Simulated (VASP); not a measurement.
Fe:

```
Fe
1.0
     4.05246    0.00000    0.00000
    -2.02623    3.50953    0.00000
     0.00000    0.00000    2.48416
Fe
3
Direct
  0.00000 0.00000 0.00000
  0.33333 0.66667 0.50000
  0.66667 0.33333 0.50000
```

This isn't the form of Fe at room conditions, which is bcc.

| Property | Result |
| --- | --- |
| Program | VASP 6.6.1 |
| Task | relaxation of cell and atoms |
| Functional | BLYP |
| Potentials or basis | VASP PAW PBE potentials, release 64 (Fe) |
| Cutoff | 600 eV |
| k mesh | 9 × 9 × 13 |
| Occupations | fermi-dirac, width 0.1 eV |
| Spin | no spin polarisation |

At the start: pressure -16.4 GPa; volume 11.78 Å³/atom.

Problem. Where does the relaxation end?

Solution. Over 6 steps the energy falls by 58.4 meV/atom and the volume is 10.84 Å³/atom (-7.9 %); space group P6/mmm (No. 191, to 0.1 Å) before and after.

Step by step:
| step | energy change (eV) | largest force (eV/Å) | pressure (GPa) | volume (Å³) |
| --- | --- | --- | --- | --- |
| 1 | 0.0000 | 0.0000 | -16.39 | 35.33 |
| 2 | 0.0831 | 0.0000 | 29.87 | 29.51 |
| 3 | -0.1710 | 0.0000 | 0.18 | 32.51 |
| 4 | -0.1710 | 0.0000 | 0.50 | 32.45 |
| 5 | -0.1752 | 0.0000 | 0.11 | 32.53 |
| 6 | -0.1752 | 0.0000 | 0.09 | 32.53 |

Final structure:
```
Fe
1.0
     3.90477    0.00000    0.00000
    -1.95239    3.38163    0.00000
     0.00000    0.00000    2.46360
Fe
3
Direct
  0.00000 0.00000 0.00000
  0.33333 0.66667 0.50000
  0.66667 0.33333 0.50000
```

Caveat: the PAW data sets were made with another functional, which shifts forces and pressure a little; the run has no spin polarisation.

Run time: the BLYP cell relaxation behind this (3 atoms in its input) took 7.3 min of wall time on one MPI rank of Intel Xeon 8259CL. Command: `mpirun -np 1 vasp_std > vasp.out`. The host was shared with other jobs, which can slow a run.
